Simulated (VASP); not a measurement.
Runs of VASP 6.6.1 on GaN. The structure is that of space group Cm (No. 8), or close to it. The cells are those of the table. 

```csv
cell,gap on the mesh (eV),pressure (GPa),largest force (eV/Å)
"a = 3.216, b = 3.216, c = 9.144 Å, angles 63.9, 63.9, 60.0°, 6 atoms",1.11,-1.5,1.30
"a = 3.216, b = 3.216, c = 7.892 Å, angles 87.1, 87.1, 60.0°, 6 atoms",(b),-0.2,0.79
"a = 3.216, b = 3.216, c = 9.389 Å, angles 61.9, 61.9, 60.0°, 6 atoms",(c),-0.4,0.75
"a = 3.216, b = 3.216, c = 8.918 Å, angles 66.1, 66.1, 60.0°, 6 atoms",(a),-2.3,0.97
```

Alike in all rows: task single point; level PBE; potentials or basis VASP PAW PBE potentials, release 64 (Ga_d, N); no spin polarisation; k mesh 10 × 10 × 4; cutoff (eV) 520; smearing gaussian 0.05 eV.

Question: Estimate the missing entries.

Answer: (a) 0.96; (b) 1.25; (c) 1.35.

Caveats: forces of over 1 eV/Å act on the atoms, so gaps and moduli don't describe the material at rest (at least some runs).

A k mesh can miss the band edges, and the runs leave out spin-orbit coupling on Ga.

Cost: 4 timed runs behind this (PBE single point; inputs of 6 atoms) took 4.3 to 7.1 min of wall time each, on one MPI rank of Intel Xeon 8259CL or Intel Xeon Platinum 8559C (Emerald Rapids). Launch command: `mpirun -np 1 vasp_std > vasp.out`. The hosts were shared with other jobs.
